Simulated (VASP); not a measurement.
# CoTePb2F6 (I4/mmm) in VASP: single point with PBE

Aim: the single point of CoTePb2F6 with PBE.

Program: VASP 6.6.1. These are calculated values, not measurements. Logs are shortened: lines on timing, memory, paths and dates and some standing lists are left out, and cuts for length are marked.

**1. The cell of the first run**

It takes space group I4/mmm (No. 139, tetragonal). The conventional cell has a = 5.956 Å, b = 5.956 Å, c = 8.421 Å, α = 90.00°, β = 90.00°, γ = 90.00°. Within 3.9 Å of Pb (site symmetry -4m2) lie 12 F at 2.98 Å and 4 Co at 3.65 Å and 4 Te at 3.65 Å. Within 2.9 Å of Co (site symmetry 4/mmm) lie 6 F at 2.19 to 2.20 Å. Te (site symmetry 4/mmm) has 6 F at 2.01 to 2.02 Å within 2.7 Å. F (site symmetry m2m) has 1 Te at 2.01 Å and 1 Co at 2.20 Å within 2.7 Å. Within 2.7 Å of F (site symmetry 4mm) lie 1 Te at 2.02 Å and 1 Co at 2.19 Å.

**2. Single point, PBE**

Contents of INCAR:

```
  PREC = Accurate
  ENCUT = 520
  EDIFF = 1E-6
  ISMEAR = -1
  SIGMA = 0.0572
  LREAL = False
  LASPH = True
  NELM = 80
  ALGO = Normal
  ISIF = 2
  LWAVE = False
  LCHARG = False
  GGA = PE
  NBANDS = 54
```

Contents of KPOINTS:

```
Automatic mesh
0
Gamma
  4 4 4
```

Contents of POSCAR:

```
CoTePb2F6
1.0
   -2.9781270000      2.9781270000      4.2104430000
    2.9781270000     -2.9781270000      4.2104430000
    2.9781270000      2.9781270000     -4.2104430000
Pb Co Te F
2 1 1 6
Direct
    0.2500000000      0.7500000000      0.5000000000
    0.7500000000      0.2500000000      0.5000000000
    0.0000000000      0.0000000000      0.0000000000
    0.5000000000      0.5000000000      0.0000000000
    0.2614500000      0.2614500000      0.5229000000
    0.2614500000      0.7385500000      0.0000000000
    0.7385500000      0.7385500000      0.4771000000
    0.7385500000      0.2614500000      0.0000000000
    0.2596000000      0.2596000000      0.0000000000
    0.7404000000      0.7404000000      0.0000000000
```

Potentials or basis: VASP PAW PBE potentials, release 64 (Pb_d, Co, Te, F).

Run with:

```console
$ cat potpaw_PBE.64/Pb_d/POTCAR potpaw_PBE.64/Co/POTCAR potpaw_PBE.64/Te/POTCAR potpaw_PBE.64/F/POTCAR > POTCAR
$ mpirun -np 1 vasp_std > vasp.out
```

OUTCAR:

```text
PREC = Accurate
   ENCUT = 520
   EDIFF = 1E-6
   ISMEAR = -1
   LREAL = False
   LASPH = True
   NELM = 80
   ISIF = 2
   GGA = PE

 ion  position               nearest neighbor table
   1  0.250  0.750  0.500-   9 2.98  10 2.98   9 2.98  10 2.98   6 2.98   7 2.98   8 2.98   5 2.98
                             6 2.98   8 2.98   5 2.98   7 2.98   4 3.65   4 3.65   4 3.65   4 3.65
   2  0.750  0.250  0.500-   9 2.98  10 2.98   9 2.98  10 2.98   8 2.98   7 2.98   6 2.98   5 2.98
                             8 2.98   6 2.98   7 2.98   5 2.98   4 3.65   4 3.65   4 3.65   4 3.65
   3  0.000  0.000  0.000-   9 2.19  10 2.19   8 2.20   5 2.20   6 2.20   7 2.20
   4  0.500  0.500  0.000-   5 2.01   6 2.01   7 2.01   8 2.01   9 2.02  10 2.02   1 3.65   2 3.65
                             1 3.65   2 3.65   1 3.65   2 3.65   1 3.65   2 3.65
   5  0.261  0.261  0.523-   4 2.01   3 2.20   1 2.98   2 2.98   1 2.98   2 2.98
   6  0.261  0.739  0.000-   4 2.01   3 2.20   2 2.98   1 2.98   1 2.98   2 2.98
   7  0.739  0.739  0.477-   4 2.01   3 2.20   1 2.98   2 2.98   2 2.98   1 2.98
   8  0.739  0.261  0.000-   4 2.01   3 2.20   1 2.98   2 2.98   2 2.98   1 2.98
   9  0.260  0.260  0.000-   4 2.02   3 2.19   1 2.98   2 2.98   1 2.98   2 2.98
  10  0.740  0.740  0.000-   4 2.02   3 2.19   1 2.98   2 2.98   1 2.98   2 2.98

  LATTYP: Found a body centered tetragonal cell.
 ALAT       =     5.9562540000
 C/A-ratio  =     1.4137889351

  Lattice vectors:

 A1 = (  -2.9781270000,   2.9781270000,   4.2104430000)
 A2 = (   2.9781270000,  -2.9781270000,   4.2104430000)
 A3 = (   2.9781270000,   2.9781270000,  -4.2104430000)

Analysis of symmetry for initial positions (statically):
=====================================================================
 Subroutine PRICEL returns:
 Original cell was already a primitive cell.

 Routine SETGRP: Setting up the symmetry group for a
 body centered tetragonal supercell.

 Subroutine GETGRP returns: Found 16 space group operations
 (whereof 16 operations were pure point group operations)
 out of a pool of 16 trial point group operations.

The static configuration has the point symmetry D_4h.

Analysis of symmetry for dynamics (positions and initial velocities):
=====================================================================
 Subroutine PRICEL returns:
 Original cell was already a primitive cell.

 Routine SETGRP: Setting up the symmetry group for a
 body centered tetragonal supercell.

 Subroutine GETGRP returns: Found 16 space group operations
 (whereof 16 operations were pure point group operations)
 out of a pool of 16 trial point group operations.

The dynamic configuration has the point symmetry D_4h.

 Subroutine INISYM returns: Found 16 space group operations
 (whereof 16 operations are pure point group operations),
 and found     1 'primitive' translations

----------------------------------------------------------------------------------------

                                     Primitive cell

  volume of cell :     149.3737

  direct lattice vectors                    reciprocal lattice vectors
    -2.978127000  2.978127000  4.210443000     0.000000000  0.167890758  0.118752350
     2.978127000 -2.978127000  4.210443000     0.167890758  0.000000000  0.118752350
     2.978127000  2.978127000 -4.210443000     0.167890758  0.167890758  0.000000000

  length of vectors
     5.955359864  5.955359864  5.955359864     0.205643933  0.205643933  0.237433387

  position of ions in fractional coordinates (direct lattice)
     0.250000000  0.750000000  0.500000000
     0.750000000  0.250000000  0.500000000
     0.000000000  0.000000000  0.000000000
     0.500000000  0.500000000  0.000000000
     0.261450000  0.261450000  0.522900000
     0.261450000  0.738550000  0.000000000
     0.738550000  0.738550000  0.477100000
     0.738550000  0.261450000  0.000000000
     0.259600000  0.259600000  0.000000000
     0.740400000  0.740400000  0.000000000

  ion indices of the primitive-cell ions
   primitive index   ion index
                 1           1
                 2           2
                 3           3
                 4           4
                 5           5
                 6           6
                 7           7
                 8           8
                 9           9
                10          10

----------------------------------------------------------------------------------------

 KPOINTS: Automatic mesh

Automatic generation of k-mesh.
 Grid dimensions read from file:
 generate k-points for:    4    4    4

 Generating k-lattice:

  Cartesian coordinates                     Fractional coordinates (reciprocal lattice)
     0.000000000  0.041972690  0.029688087     0.250000000 -0.000000000  0.000000000
     0.041972690  0.000000000  0.029688087    -0.000000000  0.250000000  0.000000000
     0.041972690  0.041972690  0.000000000     0.000000000  0.000000000  0.250000000

  Length of vectors
     0.051410983  0.051410983  0.059358347

  Shift w.r.t. Gamma in fractional coordinates (k-lattice)
     0.000000000  0.000000000  0.000000000

 Subroutine IBZKPT returns following result:
 ===========================================

 Found     13 irreducible k-points:

 Following reciprocal coordinates:
            Coordinates               Weight
  0.000000  0.000000  0.000000      1.000000
  0.250000  0.000000  0.000000      8.000000
  0.500000  0.000000  0.000000      4.000000
  0.250000  0.250000  0.000000      8.000000
  0.500000  0.250000  0.000000     16.000000
 -0.250000  0.250000  0.000000      4.000000
  0.500000  0.500000  0.000000      2.000000
  0.250000  0.250000  0.250000      2.000000
 -0.250000  0.250000  0.250000      4.000000
  0.500000  0.500000  0.250000      4.000000
 -0.250000  0.500000  0.250000      8.000000
 -0.250000 -0.250000  0.250000      2.000000
  0.500000  0.500000  0.500000      1.000000
   k-points           NKPTS =     13   k-points in BZ     NKDIM =     13   number of bands    NBANDS=     54
   number of dos      NEDOS =    301   number of ions     NIONS =     10
   total plane-waves  NPLWV = 110592
   dimension x,y,z NGX =    48 NGY =   48 NGZ =   48
   dimension x,y,z NGXF=    96 NGYF=   96 NGZF=   96
   ions per type =               2   1   1   6
   NGX,Y,Z   is equivalent  to a cutoff of  13.40, 13.40, 13.40 a.u.
   NGXF,Y,Z  is equivalent  to a cutoff of  26.80, 26.80, 26.80 a.u.
 SYSTEM =  unknown system
   PREC   = accura    normal or accurate (medium, high low for compatibility)
   ISTART =      0    job   : 0-new  1-cont  2-samecut
   ICHARG =      2    charge: 1-file 2-atom 10-const
   ISPIN  =      1    spin polarized calculation?
   LNONCOLLINEAR =      F non collinear calculations
   LSORBIT =      F    spin-orbit coupling
   LASPH  =      T    aspherical Exc in radial PAW
   ENCUT  =  520.0 eV  38.22 Ry    6.18 a.u.  11.07 11.07 11.07*2*pi/ulx,y,z
   NELM   =     80;   NELMIN=  2; NELMDL= -5     # of ELM steps
   EDIFF  = 0.1E-05   stopping-criterion for ELM
   LREAL  =      F    real-space projection
   EDIFFG = 0.1E-04   stopping-criterion for IOM
   NSW    =      0    number of steps for IOM
   IBRION =     -1    ionic relax: 0-MD 1-quasi-New 2-CG
   NFREE  =      0    steps in history (QN), initial steepest desc. (CG)
   ISIF   =      2    stress and relaxation
   ISYM   =      2    0-nonsym 1-usesym 2-fastsym
   POTIM  = 0.5000    time-step for ionic-motion
   TEBEG  =    0.0;   TEEND  =   0.0 temperature during run
   PSTRESS=    0.0 pullay stress
   NELECT =      85.0000    total number of electrons
   NUPDOWN=      -1.0000    fix difference up-down
   EMIN   =  10.00;   EMAX   =-10.00  energy-range for DOS
   EFERMI =   0.00;   METHOD = LEGACY
   ISMEAR =    -1;   SIGMA  =   0.06  broadening in eV -4-tet -1-fermi 0-gaus
   EFERMI_NEDOS =   21; number of points for ismear=-14 and -15
   IALGO  =     38    algorithm
   IMIX   =      4    mixing-type and parameters
     AMIX     =   0.40;   BMIX     =  1.00
     AMIX_MAG =   1.60;   BMIX_MAG =  1.00
  volume/ion in A,a.u.               =      14.94       100.80
  Fermi-wavevector in a.u.,A,eV,Ry     =   1.356614  2.563629 25.040196  1.840402
  Thomas-Fermi vector in A             =   2.483603
   LORBIT       =      0    0 simple, 1 ext, 2 COOP (PROOUT), +10 PAW based schemes
   GGA     = PE    functional components
   LHFCALC =     F    Hartree Fock is set to
   AEXX    =    0.0000 exact exchange contribution
   IVDW    =     0    specifies the selected vdW correction
   LEPSILON=     F    determine dielectric tensor
   LRPA    =     F    only Hartree local field effects (RPA)
 non-spin polarized calculation
  energy-cutoff  :      520.00
  volume of cell :      149.37
 maximum number of plane-waves:      4044
 NGX is ok and might be reduce to    48
   NGX = 23   NGY = 23   NGZ = 23

 number of electron      85.0000035 magnetization

 Free energy of the ion-electron system (eV)
  ---------------------------------------------------
  ext. energy  EPLUGINS =         0.00000000
  ---------------------------------------------------
  free energy    TOTEN  =       -36.86632339 eV

  energy without entropy =      -36.77303773  energy(sigma->0) =      -36.81968056

 E-fermi :   7.5152     XC(G=0): -10.5025

 val. band max:        7.5032952552   @ k =   0.5000   0.5000   0.2500
 cond. band min:       7.5187606270   @ k =   0.2500   0.0000   0.0000
 fundamental gap:      0.0154653718
 Fermi energy:         7.5151818286

 k-point     1 :       0.0000    0.0000    0.0000
  band No.  band energies     occupation
      1     -19.4439      2.00000
      2     -18.7339      2.00000
      3     -18.7339      2.00000
      4     -18.6712      2.00000
      5     -18.3883      2.00000
      6     -18.3590      2.00000
[... 46 lines left out ...]
     53      13.5273      0.00000
     54      13.5323      0.00000
[... 682 lines left out ...]
     53      14.7177      0.00000
     54      15.1252      0.00000

------------------------ aborting loop because EDIFF is reached ----------------------------------------

  FORCE on cell =-STRESS in cart. coord.  units (eV):
  Direction    XX          YY          ZZ          XY          YZ          ZX
  --------------------------------------------------------------------------------------
  -------------------------------------------------------------------------------------
  Total       17.4507215     17.4507215     16.7695478      0.0000000     -0.0000000      0.0000000
  in kB      187.1758264    187.1758264    179.8695805      0.0000000     -0.0000000      0.0000000
  external PRESSURE =     184.7404111 kB  Pullay stress =       0.0000000 kB

 VOLUME and BASIS-vectors are now :
 -----------------------------------------------------------------------------
  energy-cutoff  :      520.00
  volume of cell :      149.37
      direct lattice vectors                 reciprocal lattice vectors
    -2.978127000  2.978127000  4.210443000     0.000000000  0.167890758  0.118752350
     2.978127000 -2.978127000  4.210443000     0.167890758  0.000000000  0.118752350
     2.978127000  2.978127000 -4.210443000     0.167890758  0.167890758  0.000000000

 POSITION                                       TOTAL-FORCE (eV/Angst)
 -----------------------------------------------------------------------------------
      2.97813      0.00000      2.10522        -0.000000      0.000000     -0.000000
      0.00000      2.97813      2.10522        -0.000000      0.000000      0.000000
      0.00000      0.00000      0.00000        -0.000000      0.000000     -0.000000
      0.00000      0.00000      4.21044        -0.000000      0.000000      0.000000
      1.55726      1.55726      0.00000        -1.927207     -1.927207      0.000000
      1.42086     -1.42086      4.21044         1.927207     -1.927207     -0.000000
      1.42086      1.42086      4.21044         1.927207      1.927207      0.000000
     -1.42086      1.42086      4.21044        -1.927207      1.927207      0.000000
      0.00000      0.00000      2.18606        -0.000000      0.000000     -2.554374
      0.00000      0.00000      6.23482        -0.000000      0.000000      2.554374
 -----------------------------------------------------------------------------------
    total drift:                                0.000000     -0.000000     -0.000000

  FREE ENERGIE OF THE ION-ELECTRON SYSTEM (eV)
  ---------------------------------------------------
  free  energy   TOTEN  =       -36.8663233922 eV

  energy  without entropy=      -36.7730377279  energy(sigma->0) =      -36.81968056
```

Wall time 9.3 min (1 thread of AMD EPYC 7R43 (Zen 3), shared host); peak memory 0.32 GiB.

What came out:

- Free energy: -36.8663 eV
- Pressure: 18.5 GPa
- Largest force: 2.725 eV/Å
- Band gap on the k mesh: zero (an odd number of electrons rules out a gap without spin polarisation)

Forces on the atoms (eV/Å):
```
Pb   0.000  0.000  0.000
Pb   0.000  0.000  0.000
Co   0.000  0.000  0.000
Te   0.000  0.000  0.000
F   -1.927 -1.927  0.000
F    1.927 -1.927  0.000
F    1.927  1.927  0.000
F   -1.927  1.927  0.000
F    0.000  0.000 -2.554
F    0.000  0.000  2.554
```

Levels at points of the mesh, in eV from the Fermi level:
| k point | band 41 | band 42 | band 43 | band 44 | band 45 | band 46 |
| --- | --- | --- | --- | --- | --- | --- |
| (0.00, 0.00, 0.00) | 0.08 | 0.10 | 1.20 | 1.20 | 1.20 | 1.39 |
| (0.50, 0.00, 0.00) | -0.31 | -0.30 | -0.18 | 0.33 | 1.08 | 1.09 |
| (0.50, 0.50, 0.00) | -0.53 | -0.31 | -0.30 | 0.10 | 0.43 | 1.60 |
| (0.50, 0.50, 0.50) | -0.53 | -0.30 | -0.30 | 0.09 | 0.44 | 1.60 |

Caveat: the cell stands under pressure; spin-orbit coupling is left out, which moves the levels of the heavy elements; an odd number of electrons without spin polarisation forces a metal; a magnetic or distorted state may lie lower; the run has no spin polarisation; semilocal functionals often make such compounds metallic where correlation or magnetic order opens a gap, which also shifts bond lengths.
